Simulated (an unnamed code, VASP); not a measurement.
## Two plane-wave programs on AlP

File INCAR:

```
PREC = Accurate
ENCUT = 500
EDIFF = 1E-7
ISMEAR = 0
SIGMA = 0.02
LREAL = F
LASPH = T
NELM = 120
ALGO = Normal
ISIF = 3
LWAVE = F
LCHARG = F
GGA = CA
IBRION = 2
NSW = 100
EDIFFG = -0.002
GGA_COMPAT = F
NELMIN = 4
```

File KPOINTS:

```
Automatic mesh
0
Gamma
  8 8 8
```

POSCAR

```
AlP
1.0
    0.0000000000      2.7350000000      2.7350000000
    2.7350000000      0.0000000000      2.7350000000
    2.7350000000      2.7350000000      0.0000000000
Al P
1 1
Direct
    0.0000000000      0.0000000000      0.0000000000
    0.2500000000      0.2500000000      0.2500000000
```

Input for the unnamed code:

```yaml
crystal:
  lattice:
    - [0.0, 2.735, 2.735]
    - [2.735, 0.0, 2.735]
    - [2.735, 2.735, 0.0]
  atoms:
    - { symbol: Al, position: [0.0, 0.0, 0.0] }
    - { symbol: P, position: [0.25, 0.25, 0.25] }
basis:
  ecutwfc: 420
kpoints:
  mp_grid: { grid: [8, 8, 8] }
hamiltonian:
  xc: lda
  pseudopotentials: { kind: paw, paw: { folder: soft_1 } }
scf:
  occupations: { method: gaussian, width: 0.02 }
output:
  forces: true
  stress: true
  eigenvalues: true
  write_density: true
  write_potential: true
  elf: true
  volumetric_format: npy
relax:
  adjacent_minimum: "off"
  f_tol: 0.002
  max_steps: 80
  cell: { stress_tol: 0.02 }
```

Alike in both runs: task relaxation of cell and atoms; functional LDA; k mesh 8 × 8 × 8; occupations gaussian, width 0.02 eV; no spin polarisation.

```csv
,VASP,unnamed code
version,VASP 6.6.1,unnamed code
potentials or method,"VASP PAW LDA potentials, release 64 (Al, P), cutoff 500 eV","scalar-relativistic, plane waves, PAW"
valence electrons in the cell,8,8
```

VASP gave:

| Property | Result |
| --- | --- |
| gap on the k mesh at the Fermi level, each at its own relaxed structure (eV) | 1.42 |
| relaxed volume (Å³/atom) | 20.07 |
| relaxed cell length with the largest relative difference (Å) | 3.843 |

Task: Which values does the unnamed code return?

Result: gap on the k mesh at the Fermi level, each at its own relaxed structure (eV): 1.42; relaxed volume (Å³/atom): 20.05; relaxed cell length with the largest relative difference (Å): 3.842.

LDA's correlation is that of Perdew and Zunger in VASP and of Perdew and Wang (1992) in the unnamed code.

Cost of the runs:

|  | unnamed code | VASP |
| --- | --- | --- |
| wall time | 1.1 s | not given |
| run on | 4 threads | 1 core |
| processor | Intel Xeon Platinum 8488C (Sapphire Rapids) | Intel Xeon 6975P-C (Granite Rapids) |
| launch command | `dft run input.yaml --threads 4 --pin off --max-ram 10240MiB --backend cpu --events-out ev --progress --plain --runs-dir out` | `mpirun -np 1 vasp_std > vasp.out` |

Each run was timed once on a host shared with other jobs, which can slow it. The unnamed code's time covers its whole relaxation, of 4 steps. The unnamed code was a development build. These times show the scale of the cost.
